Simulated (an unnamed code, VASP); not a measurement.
**Tl in VASP and in the unnamed code**

The input INCAR:

```
ALGO = Normal
EDIFF = 1E-6
ENCUT = 520
GGA = PE
ISIF = 2
ISMEAR = -1
LASPH = True
LCHARG = False
LREAL = False
LWAVE = False
NBANDS = 20
NELM = 60
PREC = Accurate
SIGMA = 0.1
```

KPOINTS

```
k-points
0
Gamma
  14 14 8
```

Contents of POSCAR:

```
Tl
1.0
    3.1414364812      0.0000000000      0.0000000000
   -1.5707182406      2.7205637971      0.0000000000
    0.0000000000      0.0000000000      5.1567527422
Tl
2
Direct
    0.3333333333      0.6666666667      0.2500000000
    0.6666666667      0.3333333333      0.7500000000
```

Input for the unnamed code:

```yaml
crystal:
  lattice:
    - [3.1414364812, 0.0, 0.0]
    - [-1.5707182406, 2.7205637971, 0.0]
    - [0.0, 0.0, 5.1567527422]
  atoms:
    - { symbol: Tl, position: [0.3333333333, 0.6666666667, 0.25] }
    - { symbol: Tl, position: [0.6666666667, 0.3333333333, 0.75] }
kpoints:
  mp_grid: { grid: [14, 14, 8] }
scf:
  occupations: { method: fermi_dirac, width: 0.1 }
hamiltonian:
  xc: pbe
  pseudopotentials: { kind: all_electron, lapw: { basis_error: 0.001 } }
output:
  forces: true
  stress: true
  eigenvalues: true
  populations: true
```

Change from the starting cell: volume scaled by 0.7, LAPW.

Alike in both runs: task single point; functional PBE; k mesh 14 × 14 × 8; occupations fermi-dirac, width 0.1 eV; no spin polarisation.

|  | VASP | unnamed code |
| --- | --- | --- |
| version | VASP 6.6.1 | unnamed code |
| potentials or method | VASP PAW PBE potentials, release 64 (Tl_d), cutoff 520 eV | all-electron LAPW, scalar-relativistic |

The unnamed code gave:

* pressure (GPa): 24.6

Q: Estimate VASP's values.

A: Pressure (GPa): 24.5.

The unnamed code ran all-electron here, and VASP with PAW potentials.

Neither program's run includes spin-orbit coupling.

How long it took:

- unnamed code: 31 s of wall time on 1 thread of an Intel Xeon Platinum 8488C (Sapphire Rapids), started by `dft run input.yaml --threads 1 --pin off --max-ram 2048MiB --backend cpu --events-out ev --progress --plain --runs-dir out`.

Each run was timed once on a host shared with other jobs, which can slow it. A run may also have computed things that aren't shown. The unnamed code was a development build. These times show the scale of the cost.
